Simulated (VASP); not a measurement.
# InSb (zincblende type) (F-43m) in VASP: notebook

The runs below take InSb (zincblende type) through single point, relaxation of cell and atoms, with PBE.

Everything below comes from runs of VASP 6.6.1. Logs are shortened: lines on timing, memory, paths and dates and some standing lists are left out, and cuts for length are marked.

### 1 The cell of the first run

Symmetry: F-43m, No. 216, cubic system. Conventional cell: a = 6.637 Å, b = 6.637 Å, c = 6.637 Å, α = 90.00°, β = 90.00°, γ = 90.00°. In (site symmetry -43m) has 4 Sb at 2.87 Å within 3.8 Å. Sb (site symmetry -43m) has 4 In at 2.87 Å within 3.8 Å.

### 2 Single point, PBE

Input file INCAR:

```
PREC = Accurate
ENCUT = 500
EDIFF = 1E-6
ISMEAR = -1
SIGMA = 0.1
LREAL = F
LASPH = T
NELM = 120
ALGO = Normal
ISIF = 2
LWAVE = F
LCHARG = F
GGA = PE
NBANDS = 16
GGA_COMPAT = F
```

Input file KPOINTS:

```
Automatic mesh
0
Gamma
  11 11 11
```

Input file POSCAR:

```
InSb
1.0
    0.0000000000      3.3183302269      3.3183302269
    3.3183302269      0.0000000000      3.3183302269
    3.3183302269      3.3183302269      0.0000000000
In Sb
1 1
Direct
    0.0000000000      0.0000000000      0.0000000000
    0.2500000000      0.2500000000      0.2500000000
```

Potentials or basis: VASP PAW PBE potentials, release 64 (In_d, Sb).

Started as:

```sh
$ cat potpaw_PBE.64/In_d/POTCAR potpaw_PBE.64/Sb/POTCAR > POTCAR
$ mpirun -np 1 vasp_std > vasp.out
```

OUTCAR:

```text
PREC = Accurate
   ENCUT = 500
   EDIFF = 1E-6
   ISMEAR = -1
   LREAL = F
   LASPH = T
   NELM = 120
   ISIF = 2
   GGA = PE

 ion  position               nearest neighbor table
   1  0.000  0.000  0.000-   2 2.87   2 2.87   2 2.87   2 2.87
   2  0.250  0.250  0.250-   1 2.87   1 2.87   1 2.87   1 2.87

  LATTYP: Found a face centered cubic cell.
 ALAT       =     6.6366604538

  Lattice vectors:

 A1 = (   0.0000000000,   3.3183302269,   3.3183302269)
 A2 = (   3.3183302269,   0.0000000000,   3.3183302269)
 A3 = (   3.3183302269,   3.3183302269,   0.0000000000)

Analysis of symmetry for initial positions (statically):
=====================================================================
 Subroutine PRICEL returns:
 Original cell was already a primitive cell.

 Routine SETGRP: Setting up the symmetry group for a
 face centered cubic supercell.

 Subroutine GETGRP returns: Found 24 space group operations
 (whereof 24 operations were pure point group operations)
 out of a pool of 48 trial point group operations.

The static configuration has the point symmetry T_d .

Analysis of symmetry for dynamics (positions and initial velocities):
=====================================================================
 Subroutine PRICEL returns:
 Original cell was already a primitive cell.

 Routine SETGRP: Setting up the symmetry group for a
 face centered cubic supercell.

 Subroutine GETGRP returns: Found 24 space group operations
 (whereof 24 operations were pure point group operations)
 out of a pool of 48 trial point group operations.

The dynamic configuration has the point symmetry T_d .

 Subroutine INISYM returns: Found 24 space group operations
 (whereof 24 operations are pure point group operations),
 and found     1 'primitive' translations

----------------------------------------------------------------------------------------

                                     Primitive cell

  volume of cell :      73.0784

  direct lattice vectors                    reciprocal lattice vectors
     0.000000000  3.318330227  3.318330227    -0.150678192  0.150678192  0.150678192
     3.318330227  0.000000000  3.318330227     0.150678192 -0.150678192  0.150678192
     3.318330227  3.318330227  0.000000000     0.150678192  0.150678192 -0.150678192

  length of vectors
     4.692827611  4.692827611  4.692827611     0.260982285  0.260982285  0.260982285

  position of ions in fractional coordinates (direct lattice)
     0.000000000  0.000000000  0.000000000
     0.250000000  0.250000000  0.250000000

  ion indices of the primitive-cell ions
   primitive index   ion index
                 1           1
                 2           2

----------------------------------------------------------------------------------------

 KPOINTS: Automatic mesh

Automatic generation of k-mesh.
 Grid dimensions read from file:
 generate k-points for:   11   11   11

 Generating k-lattice:

  Cartesian coordinates                     Fractional coordinates (reciprocal lattice)
    -0.013698017  0.013698017  0.013698017     0.090909091  0.000000000  0.000000000
     0.013698017 -0.013698017  0.013698017     0.000000000  0.090909091  0.000000000
     0.013698017  0.013698017 -0.013698017     0.000000000  0.000000000  0.090909091

  Length of vectors
     0.023725662  0.023725662  0.023725662

  Shift w.r.t. Gamma in fractional coordinates (k-lattice)
     0.000000000  0.000000000  0.000000000

 Subroutine IBZKPT returns following result:
 ===========================================

 Found     56 irreducible k-points:

 Following reciprocal coordinates:
            Coordinates               Weight
  0.000000  0.000000  0.000000      1.000000
  0.090909  0.000000  0.000000      8.000000
  0.181818  0.000000  0.000000      8.000000
  0.272727  0.000000  0.000000      8.000000
  0.363636  0.000000  0.000000      8.000000
  0.454545  0.000000  0.000000      8.000000
[... 16 lines left out ...]
 -0.272727  0.181818  0.000000     24.000000
 -0.181818  0.181818  0.000000     12.000000
 [... further k-points ...]
   k-points           NKPTS =     56   k-points in BZ     NKDIM =     56   number of bands    NBANDS=     16
   number of dos      NEDOS =    301   number of ions     NIONS =      2
   total plane-waves  NPLWV =  46656
   dimension x,y,z NGX =    36 NGY =   36 NGZ =   36
   dimension x,y,z NGXF=    72 NGYF=   72 NGZF=   72
   ions per type =               1   1
   NGX,Y,Z   is equivalent  to a cutoff of  12.75, 12.75, 12.75 a.u.
   NGXF,Y,Z  is equivalent  to a cutoff of  25.51, 25.51, 25.51 a.u.
 SYSTEM =  unknown system
   PREC   = accura    normal or accurate (medium, high low for compatibility)
   ISTART =      0    job   : 0-new  1-cont  2-samecut
   ICHARG =      2    charge: 1-file 2-atom 10-const
   ISPIN  =      1    spin polarized calculation?
   LNONCOLLINEAR =      F non collinear calculations
   LSORBIT =      F    spin-orbit coupling
   LASPH  =      T    aspherical Exc in radial PAW
   ENCUT  =  500.0 eV  36.75 Ry    6.06 a.u.   8.56  8.56  8.56*2*pi/ulx,y,z
   NELM   =    120;   NELMIN=  2; NELMDL= -5     # of ELM steps
   EDIFF  = 0.1E-05   stopping-criterion for ELM
   LREAL  =      F    real-space projection
   EDIFFG = 0.1E-04   stopping-criterion for IOM
   NSW    =      0    number of steps for IOM
   IBRION =     -1    ionic relax: 0-MD 1-quasi-New 2-CG
   NFREE  =      0    steps in history (QN), initial steepest desc. (CG)
   ISIF   =      2    stress and relaxation
   ISYM   =      2    0-nonsym 1-usesym 2-fastsym
   POTIM  = 0.5000    time-step for ionic-motion
   TEBEG  =    0.0;   TEEND  =   0.0 temperature during run
   PSTRESS=    0.0 pullay stress
   NELECT =      18.0000    total number of electrons
   NUPDOWN=      -1.0000    fix difference up-down
   EMIN   =  10.00;   EMAX   =-10.00  energy-range for DOS
   EFERMI =   0.00;   METHOD = LEGACY
   ISMEAR =    -1;   SIGMA  =   0.10  broadening in eV -4-tet -1-fermi 0-gaus
   EFERMI_NEDOS =   21; number of points for ismear=-14 and -15
   IALGO  =     38    algorithm
   IMIX   =      4    mixing-type and parameters
     AMIX     =   0.40;   BMIX     =  1.00
     AMIX_MAG =   1.60;   BMIX_MAG =  1.00
  volume/ion in A,a.u.               =      36.54       246.58
  Fermi-wavevector in a.u.,A,eV,Ry     =   1.026210  1.939255 14.328378  1.053106
  Thomas-Fermi vector in A             =   2.160090
   LORBIT       =      0    0 simple, 1 ext, 2 COOP (PROOUT), +10 PAW based schemes
   GGA     = PE    functional components
   LHFCALC =     F    Hartree Fock is set to
   AEXX    =    0.0000 exact exchange contribution
   IVDW    =     0    specifies the selected vdW correction
   LEPSILON=     F    determine dielectric tensor
   LRPA    =     F    only Hartree local field effects (RPA)
 non-spin polarized calculation
  energy-cutoff  :      500.00
  volume of cell :       73.08
 maximum number of plane-waves:      1877
   NGX = 17   NGY = 17   NGZ = 17

 number of electron      18.0000008 magnetization

 Free energy of the ion-electron system (eV)
  ---------------------------------------------------
  ext. energy  EPLUGINS =         0.00000000
  ---------------------------------------------------
  free energy    TOTEN  =        -6.95359361 eV

  energy without entropy =       -6.95142824  energy(sigma->0) =       -6.95251092

 E-fermi :   4.5593     XC(G=0):  -8.3806

 val. band max:        4.3718029601   @ k =   0.0000   0.0000   0.0000
 cond. band min:       4.8016649010   @ k =   0.4545   0.0000   0.0000
 fundamental gap:      0.4298619409
 Fermi energy:         4.5592592149

 k-point     1 :       0.0000    0.0000    0.0000
  band No.  band energies     occupation
      1     -10.0945      2.00000
      2     -10.0945      2.00000
      3     -10.0945      2.00000
      4     -10.0278      2.00000
      5     -10.0278      2.00000
      6      -5.9105      2.00000
[... 8 lines left out ...]
     15      12.5070      0.00000
     16      12.5070      0.00000

 k-point     2 :       0.0909    0.0000    0.0000
  band No.  band energies     occupation
      1     -10.0973      2.00000
      2     -10.0932      2.00000
      3     -10.0932      2.00000
      4     -10.0279      2.00000
      5     -10.0279      2.00000
      6      -5.8429      2.00000
[... 8 lines left out ...]
     15      11.9997      0.00000
     16      11.9997      0.00000

 k-point     3 :       0.1818    0.0000    0.0000
  band No.  band energies     occupation
      1     -10.1047      2.00000
      2     -10.0897      2.00000
      3     -10.0897      2.00000
      4     -10.0280      2.00000
      5     -10.0280      2.00000
      6      -5.6472      2.00000
[... 8 lines left out ...]
     15      11.6024      0.00000
     16      11.6024      0.00000

 k-point     4 :       0.2727    0.0000    0.0000
  band No.  band energies     occupation
      1     -10.1144      2.00000
      2     -10.0856      2.00000
      3     -10.0856      2.00000
      4     -10.0277      2.00000
      5     -10.0277      2.00000
      6      -5.3488      2.00000
[... 8 lines left out ...]
     15      11.6705      0.00000
     16      11.6705      0.00000

 k-point     5 :       0.3636    0.0000    0.0000
  band No.  band energies     occupation
      1     -10.1233      2.00000
      2     -10.0822      2.00000
      3     -10.0822      2.00000
      4     -10.0270      2.00000
      5     -10.0270      2.00000
      6      -5.0092      2.00000
[... 8 lines left out ...]
     15      12.2476      0.00000
     16      12.2476      0.00000

 k-point     6 :       0.4545    0.0000    0.0000
  band No.  band energies     occupation
      1     -10.1285      2.00000
      2     -10.0803      2.00000
      3     -10.0803      2.00000
      4     -10.0264      2.00000
      5     -10.0264      2.00000
      6      -4.7571      2.00000
[... 8 lines left out ...]
     15      13.1167      0.00000
     16      13.1167      0.00000
[... 267 lines left out ...]
 k-point    21 :      -0.4545    0.1818    0.0000
  band No.  band energies     occupation
      1     -10.1350      2.00000
      2     -10.0763      2.00000
      3     -10.0743      2.00000
      4     -10.0300      2.00000
      5     -10.0259      2.00000
      6      -4.5458      2.00000
[... 8 lines left out ...]
     15      12.9422      0.00000
     16      12.9822      0.00000

 k-point    22 :      -0.3636    0.1818    0.0000
  band No.  band energies     occupation
      1     -10.1324      2.00000
      2     -10.0770      2.00000
      3     -10.0762      2.00000
      4     -10.0282      2.00000
      5     -10.0277      2.00000
      6      -4.6416      2.00000
[... 8 lines left out ...]
     15      11.8851      0.00000
     16      13.0893      0.00000

 k-point    23 :      -0.2727    0.1818    0.0000
  band No.  band energies     occupation
      1     -10.1265      2.00000
      2     -10.0798      2.00000
      3     -10.0787      2.00000
      4     -10.0292      2.00000
      5     -10.0271      2.00000
      6      -4.9266      2.00000
[... 8 lines left out ...]
     15      12.3750      0.00000
     16      13.6236      0.00000

 k-point    24 :      -0.1818    0.1818    0.0000
  band No.  band energies     occupation
      1     -10.1186      2.00000
      2     -10.0843      2.00000
      3     -10.0816      2.00000
      4     -10.0297      2.00000
      5     -10.0267      2.00000
      6      -5.2455      2.00000
[... 8 lines left out ...]
     15      12.2540      0.00000
     16      12.6311      0.00000

 [... further k-points ...]
[... 5 lines left out ...]
  --------------------------------------------------------------------------------------
  -------------------------------------------------------------------------------------
  Total       -0.0190800     -0.0190800     -0.0190800     -0.0000000      0.0000000      0.0000000
  in kB       -0.4183128     -0.4183128     -0.4183128     -0.0000000      0.0000000      0.0000000
  external PRESSURE =      -0.4183128 kB  Pullay stress =       0.0000000 kB

 VOLUME and BASIS-vectors are now :
 -----------------------------------------------------------------------------
  energy-cutoff  :      500.00
  volume of cell :       73.08
      direct lattice vectors                 reciprocal lattice vectors
     0.000000000  3.318330227  3.318330227    -0.150678192  0.150678192  0.150678192
     3.318330227  0.000000000  3.318330227     0.150678192 -0.150678192  0.150678192
     3.318330227  3.318330227  0.000000000     0.150678192  0.150678192 -0.150678192

 POSITION                                       TOTAL-FORCE (eV/Angst)
 -----------------------------------------------------------------------------------
      0.00000      0.00000      0.00000         0.000000      0.000000      0.000000
      1.65917      1.65917      1.65917        -0.000000     -0.000000     -0.000000
 -----------------------------------------------------------------------------------
    total drift:                               -0.000000     -0.000000     -0.000000

  FREE ENERGIE OF THE ION-ELECTRON SYSTEM (eV)
  ---------------------------------------------------
  free  energy   TOTEN  =        -6.9535936098 eV

  energy  without entropy=       -6.9514282354  energy(sigma->0) =       -6.95251092
```

It took 43 s on 1 thread of Intel Xeon 8481C, shared host; peak memory 0.24 GiB.

Results:

```
Free energy            : -6.9536 eV
Pressure               : 0.0 GPa
Band gap on the k mesh : zero (filled and empty bands touch)
```

Levels at points of the mesh, in eV from the Fermi level:
```csv
k point,band 6,band 7,band 8,band 9,band 10,band 11,band 12,band 13
"(0.00, 0.00, 0.00)",-10.47,-0.78,-0.19,-0.19,-0.19,2.78,2.78,2.78
```

Caveat: semilocal functionals underestimate gaps, and a narrow one can read as zero; spin-orbit coupling is left out, which moves the levels of the heavy elements.

### 3 Relaxation of cell and atoms, PBE

This run uses another cell than the first one, of 30.00 Å³/atom.

Input file INCAR:

```
PREC = Accurate
ENCUT = 500
EDIFF = 1E-7
ISMEAR = -1
SIGMA = 0.1
LREAL = F
LASPH = T
NELM = 120
ALGO = Normal
ISIF = 3
LWAVE = F
LCHARG = F
GGA = PE
IBRION = 2
NSW = 60
EDIFFG = -0.005
GGA_COMPAT = F
NELMIN = 4
```

KPOINTS is that of step 2.

Input file POSCAR:

```
InSb
1.0
    0.0000000000      3.1072325060      3.1072325060
    3.1072325060      0.0000000000      3.1072325060
    3.1072325060      3.1072325060      0.0000000000
In Sb
1 1
Direct
    0.0000000000      0.0000000000      0.0000000000
    0.2500000000      0.2500000000      0.2500000000
```

Potentials or basis: VASP PAW PBE potentials, release 64 (In_d, Sb).

Started as:

```sh
$ cat potpaw_PBE.64/In_d/POTCAR potpaw_PBE.64/Sb/POTCAR > POTCAR
$ mpirun -np 1 vasp_std > vasp.out
```

OUTCAR:

```text
PREC = Accurate
   ENCUT = 500
   EDIFF = 1E-7
   ISMEAR = -1
   LREAL = F
   LASPH = T
   NELM = 120
   ISIF = 3
   GGA = PE
   IBRION = 2
   NSW = 60
   EDIFFG = -0.005
   NELMIN = 4

 ion  position               nearest neighbor table
   1  0.000  0.000  0.000-   2 2.69   2 2.69   2 2.69   2 2.69
   2  0.250  0.250  0.250-   1 2.69   1 2.69   1 2.69   1 2.69

  LATTYP: Found a face centered cubic cell.
 ALAT       =     6.2144650120

  Lattice vectors:

 A1 = (   0.0000000000,   3.1072325060,   3.1072325060)
 A2 = (   3.1072325060,   0.0000000000,   3.1072325060)
 A3 = (   3.1072325060,   3.1072325060,   0.0000000000)

Analysis of symmetry for initial positions (statically):
=====================================================================
 Subroutine PRICEL returns:
[... 187 lines left out ...]
      6      -5.0586      2.00000
      7       6.5380      1.94143
      8       6.5380      1.94143
      9       6.5380      1.94143
     10       7.0913      0.23183
     11       9.4560      0.00000
     12       9.4560      0.00000
     13       9.4560      0.00000
[... 511 lines left out ...]
--------------------------------------- Ionic step        5  -------------------------------------------

 number of electron      17.9999998 magnetization

 Free energy of the ion-electron system (eV)
  ---------------------------------------------------
  ext. energy  EPLUGINS =         0.00000000
  ---------------------------------------------------
  free energy    TOTEN  =        -6.95256907 eV

  energy without entropy =       -6.95041556  energy(sigma->0) =       -6.95149232

 E-fermi :   4.5661     XC(G=0):  -8.3834

 val. band max:        4.3782621836   @ k =   0.0000   0.0000   0.0000
 cond. band min:       4.8093887548   @ k =   0.4545   0.0000   0.0000
 fundamental gap:      0.4311265712
 Fermi energy:         4.5661049555

 k-point     1 :       0.0000    0.0000    0.0000
  band No.  band energies     occupation
      1     -10.0894      2.00000
      2     -10.0894      2.00000
      3     -10.0894      2.00000
      4     -10.0225      2.00000
      5     -10.0225      2.00000
      6      -5.9078      2.00000
      7       3.7881      1.99916
      8       4.3783      1.73486
      9       4.3783      1.73486
     10       4.3783      1.73486
     11       7.3443      0.00000
     12       7.3443      0.00000
     13       7.3443      0.00000
[... 397 lines left out ...]
  FREE ENERGIE OF THE ION-ELECTRON SYSTEM (eV)
  ---------------------------------------------------
  free  energy   TOTEN  =        -6.9525690727 eV

  energy  without entropy=       -6.9504155634  energy(sigma->0) =       -6.95149232

 reached required accuracy - stopping structural energy minimisation
```

OSZICAR:

```text
N       E                     dE             d eps       ncg     rms          rms(c)
DAV:   1     0.111273992225E+03    0.11127E+03   -0.79197E+03  1456   0.139E+03
DAV:   2     0.935855259708E+00   -0.11034E+03   -0.10738E+03  1511   0.313E+02
DAV:   3    -0.650392366769E+01   -0.74398E+01   -0.73980E+01  1901   0.878E+01
[... 55 lines left out ...]
DAV:   4    -0.695256713821E+01    0.38931E-06   -0.10675E-05  1481   0.321E-02    0.214E-02
DAV:   5    -0.695256797680E+01   -0.83859E-06   -0.17802E-06  1755   0.126E-02    0.946E-03
DAV:   6    -0.695256937161E+01   -0.13948E-05   -0.55622E-07  2015   0.758E-03    0.175E-03
DAV:   7    -0.695256916046E+01    0.21114E-06   -0.31838E-08   783   0.292E-03    0.475E-04
DAV:   8    -0.695256907273E+01    0.87733E-07   -0.18432E-08   728   0.231E-03
   5 F= -.69525691E+01 E0= -.69514923E+01  d E =-.354707E-04
```

Run time: 98 s. Hardware: 1 thread of Intel Xeon 8481C, shared host; peak memory 0.22 GiB.

Results:

| Property | Result |
| --- | --- |
| Free energy | -6.9526 eV |
| Relaxed volume | 36.51 Å³/atom |
| Relaxed cell | a = 4.692 Å, b = 4.692 Å, c = 4.692 Å, α = 60.00°, β = 60.00°, γ = 60.00° |
| Space group after relaxing (to 0.1 Å) | F-43m (No. 216) |
| Energy gained by relaxing | 194.9 meV/atom |
| Ionic steps | 5 |
| Pressure after relaxing | 0.0 GPa |
| Band gap on the k mesh | zero (filled and empty bands touch) |

The path:
```csv
step,energy change (eV),largest force (eV/Å),pressure (GPa),volume (Å³)
1,0.0000,0.0000,11.58,60.00
2,-0.3110,0.0000,-2.92,80.88
3,-0.3898,0.0000,0.07,72.92
4,-0.3897,0.0000,-0.07,73.19
5,-0.3898,0.0000,0.01,73.03
```

Final structure:
```
In Sb
1.0
     0.00000    3.31758    3.31758
     3.31758    0.00000    3.31758
     3.31758    3.31758    0.00000
In Sb
1 1
Cartesian
  0.0000 0.0000 0.0000
  1.6588 1.6588 1.6588
```

Levels at points of the mesh, in eV from the Fermi level:
```csv
k point,band 6,band 7,band 8,band 9,band 10,band 11,band 12,band 13
"(0.00, 0.00, 0.00)",-10.47,-0.78,-0.19,-0.19,-0.19,2.78,2.78,2.78
```

Caveat: the volume moved by over 15 % at a fixed basis, so the end points are rough; semilocal functionals underestimate gaps, and a narrow one can read as zero; spin-orbit coupling is left out, which moves the levels of the heavy elements.

The gap in the log of VASP goes by the Fermi energy; the results here count the filled bands.